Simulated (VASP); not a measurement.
# MgSe (Imm2) in VASP: further runs

The runs below take MgSe through single point, with PBE.

Everything below comes from runs of VASP 6.6.1. Logs are shortened: lines on timing, memory, paths and dates and some standing lists are left out, and cuts for length are marked.

**1. The cell of the first run**

Symmetry: Imm2, No. 44, orthorhombic system. The conventional cell has a = 3.854 Å, b = 5.451 Å, c = 3.854 Å, α = 90.00°, β = 90.00°, γ = 90.00°. Mg (site symmetry mm2) has 6 Se at 2.71 to 2.74 Å within 3.6 Å. Se (site symmetry mm2) has 6 Mg at 2.71 to 2.74 Å within 3.6 Å.

**2. Single point, PBE**

Contents of INCAR:

```
PREC = Accurate ; ENCUT = 600
EDIFF = 1E-6 ; ISMEAR = 0
SIGMA = 0.01 ; LREAL = False
LASPH = True ; NELM = 120
ALGO = Normal ; ISIF = 2
LWAVE = False ; LCHARG = True
GGA = PE ; LELF = True
LVHAR = True ; NBANDS = 11
GGA_COMPAT = False
```

Contents of KPOINTS:

```
Automatic mesh
0
Gamma
  5 5 5
```

Contents of POSCAR:

```
MgSe
1.0
    0.0000000000      2.7255000000      2.7255000000
    2.7255000000      0.0000000000      2.7255000000
    2.7255000000      2.7255000000      0.0000000000
Mg Se
1 1
Direct
    0.0000000000      0.0000000000      0.0000000000
    0.5000000000      0.5000000000      0.5050000000
```

Potentials or basis: VASP PAW PBE potentials, release 64 (Mg, Se).

Run with:

```
> cat potpaw_PBE.64/Mg/POTCAR potpaw_PBE.64/Se/POTCAR > POTCAR
> mpirun -np 1 vasp_std > vasp.out
```

OUTCAR:

```text
PREC = Accurate
   ENCUT = 600
   EDIFF = 1E-6
   ISMEAR = 0
   LREAL = False
   LASPH = True
   NELM = 120
   ISIF = 2
   GGA = PE

 ion  position               nearest neighbor table
   1  0.000  0.000  0.000-   2 2.71   2 2.71   2 2.73   2 2.73   2 2.74   2 2.74
   2  0.500  0.500  0.505-   1 2.71   1 2.71   1 2.73   1 2.73   1 2.74   1 2.74

  LATTYP: Found a face centered cubic cell.
 ALAT       =     5.4510000000

  Lattice vectors:

 A1 = (   0.0000000000,   2.7255000000,   2.7255000000)
 A2 = (   2.7255000000,   0.0000000000,   2.7255000000)
 A3 = (   2.7255000000,   2.7255000000,   0.0000000000)

Analysis of symmetry for initial positions (statically):
=====================================================================
 Subroutine PRICEL returns:
 Original cell was already a primitive cell.

 Routine SETGRP: Setting up the symmetry group for a
 face centered cubic supercell.

 Subroutine GETGRP returns: Found  4 space group operations
 (whereof  4 operations were pure point group operations)
 out of a pool of 48 trial point group operations.

The static configuration has the point symmetry C_2v.

Analysis of symmetry for dynamics (positions and initial velocities):
=====================================================================
 Subroutine PRICEL returns:
 Original cell was already a primitive cell.

 Routine SETGRP: Setting up the symmetry group for a
 face centered cubic supercell.

 Subroutine GETGRP returns: Found  4 space group operations
 (whereof  4 operations were pure point group operations)
 out of a pool of 48 trial point group operations.

The dynamic configuration has the point symmetry C_2v.

 Subroutine INISYM returns: Found  4 space group operations
 (whereof  4 operations are pure point group operations),
 and found     1 'primitive' translations

----------------------------------------------------------------------------------------

                                     Primitive cell

  volume of cell :      40.4919

  direct lattice vectors                    reciprocal lattice vectors
     0.000000000  2.725500000  2.725500000    -0.183452578  0.183452578  0.183452578
     2.725500000  0.000000000  2.725500000     0.183452578 -0.183452578  0.183452578
     2.725500000  2.725500000  0.000000000     0.183452578  0.183452578 -0.183452578

  length of vectors
     3.854439064  3.854439064  3.854439064     0.317749185  0.317749185  0.317749185

  position of ions in fractional coordinates (direct lattice)
     0.000000000  0.000000000  0.000000000
     0.500000000  0.500000000  0.505000000

  ion indices of the primitive-cell ions
   primitive index   ion index
                 1           1
                 2           2

----------------------------------------------------------------------------------------

 KPOINTS: Automatic mesh

Automatic generation of k-mesh.
 Grid dimensions read from file:
 generate k-points for:    5    5    5

 Generating k-lattice:

  Cartesian coordinates                     Fractional coordinates (reciprocal lattice)
    -0.036690516  0.036690516  0.036690516     0.200000000  0.000000000  0.000000000
     0.036690516 -0.036690516  0.036690516     0.000000000  0.200000000  0.000000000
     0.036690516  0.036690516 -0.036690516     0.000000000  0.000000000  0.200000000

  Length of vectors
     0.063549837  0.063549837  0.063549837

  Shift w.r.t. Gamma in fractional coordinates (k-lattice)
     0.000000000  0.000000000  0.000000000

 Subroutine IBZKPT returns following result:
 ===========================================

 Found     27 irreducible k-points:

 Following reciprocal coordinates:
            Coordinates               Weight
  0.000000  0.000000  0.000000      1.000000
  0.200000  0.000000  0.000000      4.000000
  0.000000  0.000000  0.200000      4.000000
  0.400000  0.000000  0.000000      4.000000
  0.000000  0.000000  0.400000      4.000000
  0.200000  0.200000  0.000000      2.000000
[... 16 lines left out ...]
  0.400000  0.400000 -0.200000      2.000000
 -0.400000  0.400000  0.200000      8.000000
 [... further k-points ...]
   k-points           NKPTS =     27   k-points in BZ     NKDIM =     27   number of bands    NBANDS=     11
   number of dos      NEDOS =    301   number of ions     NIONS =      2
   total plane-waves  NPLWV =  32768
   dimension x,y,z NGX =    32 NGY =   32 NGZ =   32
   dimension x,y,z NGXF=    64 NGYF=   64 NGZF=   64
   ions per type =               1   1
   NGX,Y,Z   is equivalent  to a cutoff of  13.80, 13.80, 13.80 a.u.
   NGXF,Y,Z  is equivalent  to a cutoff of  27.60, 27.60, 27.60 a.u.
 SYSTEM =  unknown system
   PREC   = accura    normal or accurate (medium, high low for compatibility)
   ISTART =      0    job   : 0-new  1-cont  2-samecut
   ICHARG =      2    charge: 1-file 2-atom 10-const
   ISPIN  =      1    spin polarized calculation?
   LNONCOLLINEAR =      F non collinear calculations
   LSORBIT =      F    spin-orbit coupling
   LASPH  =      T    aspherical Exc in radial PAW
   ENCUT  =  600.0 eV  44.10 Ry    6.64 a.u.   7.70  7.70  7.70*2*pi/ulx,y,z
   NELM   =    120;   NELMIN=  2; NELMDL= -5     # of ELM steps
   EDIFF  = 0.1E-05   stopping-criterion for ELM
   LREAL  =      F    real-space projection
   EDIFFG = 0.1E-04   stopping-criterion for IOM
   NSW    =      0    number of steps for IOM
   IBRION =     -1    ionic relax: 0-MD 1-quasi-New 2-CG
   NFREE  =      0    steps in history (QN), initial steepest desc. (CG)
   ISIF   =      2    stress and relaxation
   ISYM   =      2    0-nonsym 1-usesym 2-fastsym
   POTIM  = 0.5000    time-step for ionic-motion
   TEBEG  =    0.0;   TEEND  =   0.0 temperature during run
   PSTRESS=    0.0 pullay stress
   NELECT =       8.0000    total number of electrons
   NUPDOWN=      -1.0000    fix difference up-down
   EMIN   =  10.00;   EMAX   =-10.00  energy-range for DOS
   EFERMI =   0.00;   METHOD = LEGACY
   ISMEAR =     0;   SIGMA  =   0.01  broadening in eV -4-tet -1-fermi 0-gaus
   EFERMI_NEDOS =   21; number of points for ismear=-14 and -15
   IALGO  =     38    algorithm
   IMIX   =      4    mixing-type and parameters
     AMIX     =   0.40;   BMIX     =  1.00
     AMIX_MAG =   1.60;   BMIX_MAG =  1.00
  volume/ion in A,a.u.               =      20.25       136.63
  Fermi-wavevector in a.u.,A,eV,Ry     =   0.953488  1.801831 12.369596  0.909140
  Thomas-Fermi vector in A             =   2.082148
   LORBIT       =      0    0 simple, 1 ext, 2 COOP (PROOUT), +10 PAW based schemes
   GGA     = PE    functional components
   LHFCALC =     F    Hartree Fock is set to
   AEXX    =    0.0000 exact exchange contribution
   IVDW    =     0    specifies the selected vdW correction
   LEPSILON=     F    determine dielectric tensor
   LRPA    =     F    only Hartree local field effects (RPA)
 non-spin polarized calculation
 Gauss-broadening in eV      SIGMA  =   0.01
  energy-cutoff  :      600.00
  volume of cell :       40.49
 maximum number of plane-waves:      1363
   NGX = 15   NGY = 15   NGZ = 15

 number of electron       8.0000000 magnetization

 Free energy of the ion-electron system (eV)
  ---------------------------------------------------
  ext. energy  EPLUGINS =         0.00000000
  ---------------------------------------------------
  free energy    TOTEN  =        -7.46489222 eV

  energy without entropy =       -7.46489222  energy(sigma->0) =       -7.46489222

 E-fermi :   3.3278     XC(G=0):  -9.4860

 val. band max:        3.2394588865   @ k =   0.0000   0.0000   0.0000
 cond. band min:       5.4416466786   @ k =   0.4000   0.4000   0.0000
 fundamental gap:      2.2021877921
 Fermi energy:         3.3277822818

 k-point     1 :       0.0000    0.0000    0.0000
  band No.  band energies     occupation
      1      -9.7040      2.00000
      2       3.2388      2.00000
      3       3.2394      2.00000
      4       3.2395      2.00000
      5       5.8319      0.00000
      6      10.6431      0.00000
      7      10.6433      0.00000
      8      10.6435      0.00000
      9      13.2022      0.00000
     10      13.2027      0.00000
     11      14.2110      0.00000

 k-point     2 :       0.2000    0.0000    0.0000
  band No.  band energies     occupation
      1      -9.3770      2.00000
      2       0.9198      2.00000
      3       3.0110      2.00000
      4       3.0112      2.00000
      5       7.2891      0.00000
      6      10.5406      0.00000
      7      10.6475      0.00000
      8      10.6485      0.00000
      9      12.3035      0.00000
     10      12.3047      0.00000
     11      13.5220      0.00000

 k-point     3 :       0.0000    0.0000    0.2000
  band No.  band energies     occupation
      1      -9.3770      2.00000
      2       0.9200      2.00000
      3       3.0106      2.00000
      4       3.0112      2.00000
      5       7.2893      0.00000
      6      10.5411      0.00000
      7      10.6473      0.00000
      8      10.6474      0.00000
      9      12.3040      0.00000
     10      12.3044      0.00000
     11      13.5227      0.00000

 k-point     4 :       0.4000    0.0000    0.0000
  band No.  band energies     occupation
      1      -8.7178      2.00000
      2      -1.3649      2.00000
      3       2.7026      2.00000
      4       2.7029      2.00000
      5       7.1342      0.00000
      6       9.4929      0.00000
      7       9.4930      0.00000
      8      11.9274      0.00000
      9      13.8615      0.00000
     10      15.2098      0.00000
     11      15.2111      0.00000
[... 239 lines left out ...]
 k-point    22 :       0.0000   -0.4000    0.4000
  band No.  band energies     occupation
      1      -8.2494      2.00000
      2      -0.7163      2.00000
      3       0.2545      2.00000
      4       1.6784      2.00000
      5       5.9731      0.00000
      6       8.7667      0.00000
      7      12.7520      0.00000
      8      13.6128      0.00000
      9      14.0901      0.00000
     10      16.7655      0.00000
     11      19.1195      0.00000

 k-point    23 :       0.4000    0.4000   -0.2000
  band No.  band energies     occupation
      1      -8.2494      2.00000
      2      -0.7162      2.00000
      3       0.2547      2.00000
      4       1.6781      2.00000
      5       5.9731      0.00000
      6       8.7664      0.00000
      7      12.7518      0.00000
      8      13.6137      0.00000
      9      14.0904      0.00000
     10      16.7658      0.00000
     11      19.0968      0.00000

 k-point    24 :      -0.4000    0.4000    0.2000
  band No.  band energies     occupation
      1      -8.3316      2.00000
      2      -0.6232      2.00000
      3       0.4372      2.00000
      4       1.3352      2.00000
      5       7.5759      0.00000
      6       9.8349      0.00000
      7       9.8944      0.00000
      8      12.6324      0.00000
      9      15.1956      0.00000
     10      15.5108      0.00000
     11      18.8358      0.00000

 [... further k-points ...]
[... 5 lines left out ...]
  --------------------------------------------------------------------------------------
  -------------------------------------------------------------------------------------
  Total        0.5156488      0.5156488      0.5109467     -0.0005646      0.0000000      0.0000000
  in kB       20.4030955     20.4030955     20.2170422     -0.0223401      0.0000000      0.0000000
  external PRESSURE =      20.3410777 kB  Pullay stress =       0.0000000 kB

 VOLUME and BASIS-vectors are now :
 -----------------------------------------------------------------------------
  energy-cutoff  :      600.00
  volume of cell :       40.49
      direct lattice vectors                 reciprocal lattice vectors
     0.000000000  2.725500000  2.725500000    -0.183452578  0.183452578  0.183452578
     2.725500000  0.000000000  2.725500000     0.183452578 -0.183452578  0.183452578
     2.725500000  2.725500000  0.000000000     0.183452578  0.183452578 -0.183452578

 POSITION                                       TOTAL-FORCE (eV/Angst)
 -----------------------------------------------------------------------------------
      0.00000      0.00000      0.00000         0.033606      0.033606      0.000000
      2.73913      2.73913      2.72550        -0.033606     -0.033606     -0.000000
 -----------------------------------------------------------------------------------
    total drift:                               -0.000001     -0.000001     -0.000000

  FREE ENERGIE OF THE ION-ELECTRON SYSTEM (eV)
  ---------------------------------------------------
  free  energy   TOTEN  =        -7.4648922224 eV

  energy  without entropy=       -7.4648922224  energy(sigma->0) =       -7.46489222
```

Run time: 15 s. Hardware: 1 thread of Intel Xeon 6975P-C (Granite Rapids), shared host; peak memory 0.17 GiB.

Results:

- Free energy: -7.4649 eV
- Pressure: 2.0 GPa
- Largest force: 0.048 eV/Å
- Band gap on the k mesh: 2.20 eV, indirect (least direct gap 2.59 eV)

Forces on the atoms (eV/Å):
```
Mg   0.034  0.034  0.000
Se  -0.034 -0.034  0.000
```

Levels at points of the mesh, in eV from the valence-band top:
| k point | band 1 | band 2 | band 3 | band 4 | band 5 | band 6 | band 7 | band 8 | band 9 |
| --- | --- | --- | --- | --- | --- | --- | --- | --- | --- |
| (0.00, 0.00, 0.00) | -12.94 | 0.00 | 0.00 | 0.00 | 2.59 | 7.40 | 7.40 | 7.40 | 9.96 |

**3. Single point, PBE**

Contents of INCAR:

```
SYSTEM = MgSe
PREC = Accurate
ENCUT = 600
EDIFF = 1E-6
ISMEAR = 0
SIGMA = 0.01
LREAL = .FALSE.
LASPH = .TRUE.
NELM = 120
ALGO = Normal
ISIF = 2
LWAVE = .FALSE.
LCHARG = .FALSE.
GGA = PE
NBANDS = 11
GGA_COMPAT = .FALSE.
```

Contents of KPOINTS:

```
Automatic mesh
0
G
  5 5 5
  0 0 0
```

Edit POSCAR of step 2 so:

```diff
@@ -9,2 +9,2 @@
     0.0000000000      0.0000000000      0.0000000000
-    0.5000000000      0.5000000000      0.5050000000
+    0.5000000000      0.5000000000      0.5200000000
```

Potentials or basis: VASP PAW PBE potentials, release 64 (Mg, Se).

Run with:

```
> cat potpaw_PBE.64/Mg/POTCAR potpaw_PBE.64/Se/POTCAR > POTCAR
> mpirun -np 1 vasp_std > vasp.out
```

OUTCAR:

```text
SYSTEM = MgSe
   PREC = Accurate
   ENCUT = 600
   EDIFF = 1E-6
   ISMEAR = 0
   LREAL = .FALSE.
   LASPH = .TRUE.
   NELM = 120
   ISIF = 2
   GGA = PE

 ion  position               nearest neighbor table
   1  0.000  0.000  0.000-   2 2.67   2 2.67   2 2.73   2 2.73   2 2.78   2 2.78
   2  0.500  0.500  0.520-   1 2.67   1 2.67   1 2.73   1 2.73   1 2.78   1 2.78

  LATTYP: Found a face centered cubic cell.
 ALAT       =     5.4510000000

  Lattice vectors:

 A1 = (   0.0000000000,   2.7255000000,   2.7255000000)
 A2 = (   2.7255000000,   0.0000000000,   2.7255000000)
 A3 = (   2.7255000000,   2.7255000000,   0.0000000000)

Analysis of symmetry for initial positions (statically):
=====================================================================
 Subroutine PRICEL returns:
 Original cell was already a primitive cell.

 Routine SETGRP: Setting up the symmetry group for a
 face centered cubic supercell.

 Subroutine GETGRP returns: Found  4 space group operations
 (whereof  4 operations were pure point group operations)
 out of a pool of 48 trial point group operations.

The static configuration has the point symmetry C_2v.

Analysis of symmetry for dynamics (positions and initial velocities):
=====================================================================
 Subroutine PRICEL returns:
 Original cell was already a primitive cell.

 Routine SETGRP: Setting up the symmetry group for a
 face centered cubic supercell.

 Subroutine GETGRP returns: Found  4 space group operations
 (whereof  4 operations were pure point group operations)
 out of a pool of 48 trial point group operations.

The dynamic configuration has the point symmetry C_2v.

 Subroutine INISYM returns: Found  4 space group operations
 (whereof  4 operations are pure point group operations),
 and found     1 'primitive' translations

----------------------------------------------------------------------------------------

[... 114 lines left out ...]
  Fermi-wavevector in a.u.,A,eV,Ry     =   0.953488  1.801831 12.369596  0.909140
  Thomas-Fermi vector in A             =   2.082148
   LORBIT       =      0    0 simple, 1 ext, 2 COOP (PROOUT), +10 PAW based schemes
   GGA     = PE    functional components
   LHFCALC =     F    Hartree Fock is set to
   AEXX    =    0.0000 exact exchange contribution
   IVDW    =     0    specifies the selected vdW correction
   LEPSILON=     F    determine dielectric tensor
   LRPA    =     F    only Hartree local field effects (RPA)
 non-spin polarized calculation
 Gauss-broadening in eV      SIGMA  =   0.01
  energy-cutoff  :      600.00
  volume of cell :       40.49
 maximum number of plane-waves:      1363
   NGX = 15   NGY = 15   NGZ = 15

 number of electron       8.0000000 magnetization

 Free energy of the ion-electron system (eV)
  ---------------------------------------------------
  ext. energy  EPLUGINS =         0.00000000
  ---------------------------------------------------
  free energy    TOTEN  =        -7.45799640 eV

  energy without entropy =       -7.45799640  energy(sigma->0) =       -7.45799640

 E-fermi :   3.3194     XC(G=0):  -9.4847

 val. band max:        3.2393429020   @ k =   0.0000   0.0000   0.0000
 cond. band min:       5.4436314190   @ k =   0.4000   0.4000   0.0000
 fundamental gap:      2.2042885170
 Fermi energy:         3.3193780734

 k-point     1 :       0.0000    0.0000    0.0000
  band No.  band energies     occupation
      1      -9.7057      2.00000
      2       3.2294      2.00000
      3       3.2392      2.00000
      4       3.2393      2.00000
      5       5.8314      0.00000
      6      10.6384      0.00000
      7      10.6416      0.00000
      8      10.6456      0.00000
      9      13.2087      0.00000
     10      13.2168      0.00000
     11      14.2027      0.00000
[... 309 lines left out ...]
 k-point    24 :      -0.4000    0.4000    0.2000
  band No.  band energies     occupation
      1      -8.3341      2.00000
      2      -0.6229      2.00000
      3       0.4356      2.00000
      4       1.3345      2.00000
      5       7.5712      0.00000
      6       9.8241      0.00000
      7       9.9086      0.00000
      8      12.6360      0.00000
      9      15.1938      0.00000
     10      15.5200      0.00000
     11      18.7585      0.00000

 [... further k-points ...]
[... 5 lines left out ...]
  --------------------------------------------------------------------------------------
  -------------------------------------------------------------------------------------
  Total        0.5744870      0.5744870      0.4994623     -0.0087737      0.0000000      0.0000000
  in kB       22.7311921     22.7311921     19.7626303     -0.3471567      0.0000000      0.0000000
  external PRESSURE =      21.7416715 kB  Pullay stress =       0.0000000 kB

 VOLUME and BASIS-vectors are now :
 -----------------------------------------------------------------------------
  energy-cutoff  :      600.00
  volume of cell :       40.49
      direct lattice vectors                 reciprocal lattice vectors
     0.000000000  2.725500000  2.725500000    -0.183452578  0.183452578  0.183452578
     2.725500000  0.000000000  2.725500000     0.183452578 -0.183452578  0.183452578
     2.725500000  2.725500000  0.000000000     0.183452578  0.183452578 -0.183452578

 POSITION                                       TOTAL-FORCE (eV/Angst)
 -----------------------------------------------------------------------------------
      0.00000      0.00000      0.00000         0.135582      0.135582      0.000000
      2.78001      2.78001      2.72550        -0.135582     -0.135582     -0.000000
 -----------------------------------------------------------------------------------
    total drift:                                0.000013      0.000013     -0.000000

  FREE ENERGIE OF THE ION-ELECTRON SYSTEM (eV)
  ---------------------------------------------------
  free  energy   TOTEN  =        -7.4579964000 eV

  energy  without entropy=       -7.4579964000  energy(sigma->0) =       -7.45799640
```

It took 13 s on 1 thread of Intel Xeon 6975P-C (Granite Rapids), shared host; peak memory 0.17 GiB.

Results:

```
Free energy            : -7.4580 eV
Pressure               : 2.2 GPa
Largest force          : 0.192 eV/Å
Band gap on the k mesh : 2.20 eV, indirect (least direct gap 2.59 eV)
```

Forces on the atoms (eV/Å):
```
Mg   0.136  0.136  0.000
Se  -0.136 -0.136  0.000
```
